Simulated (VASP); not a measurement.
Write the native input for VASP 6.6.1 that does the following.

- Task: single point
- Functional: PBE
- Dispersion: D3(BJ)
- Potentials or basis: VASP PAW PBE potentials, release 64 (Zn, Se)
- Cutoff: 400 eV
- k mesh: 9 × 9 × 1
- Occupations: gaussian, width 0.05 eV
- Spin: no spin polarisation
- Dipole correction: yes
- Further INCAR settings: ALGO = Normal; EDIFF = 1e-06; NBANDS = 26; NELMDL = -8

The structure of ZnSe lies in POSCAR:

```
ZnSe
1.0
    4.0653987219      0.0000000000      0.0000000000
   -2.0326993610      3.5207385697      0.0000000000
    0.0000000000      0.0000000000     18.0124953652
Zn Se
2 2
Direct
    0.3333333333      0.6666666667      0.2640526804
    0.6666666667      0.3333333333      0.4642607921
    0.6666666667      0.3333333333      0.2498265737
    1.0000000000      0.0000000000      0.4500346853
```

The input as run:

INCAR

```
SYSTEM = ZnSe
PREC = Accurate
ENCUT = 400
EDIFF = 1E-6
ISMEAR = 0
SIGMA = 0.05
LREAL = .False.
LASPH = .True.
NELM = 120
ALGO = Normal
ISIF = 2
LWAVE = .False.
LCHARG = .True.
LDIPOL = .True.
IDIPOL = 3
DIPOL = 0.5 0.5 0.357
GGA = PE
IVDW = 12
LELF = .True.
LVHAR = .True.
LVACPOTAV = .True.
NBANDS = 26
GGA_COMPAT = .False.
NELMDL = -8
```

KPOINTS

```
Automatic mesh
0
Gamma
  9 9 1
  0 0 0
```

Potentials or basis: VASP PAW PBE potentials, release 64 (Zn, Se).

Run with:

```sh
$ cat potpaw_PBE.64/Zn/POTCAR potpaw_PBE.64/Se/POTCAR > POTCAR
$ mpirun -np 1 vasp_std > vasp.out
```

It gave:

The largest force is 0.103 eV/Å, the band gap on the k mesh is 1.57 eV, direct and the dispersion energy per atom is -0.202 eV.

Run time: 73 s on 1 thread of Intel(R) Xeon(R) 6975P-C (Granite Rapids) (shared host), peak memory 0.32 GiB.
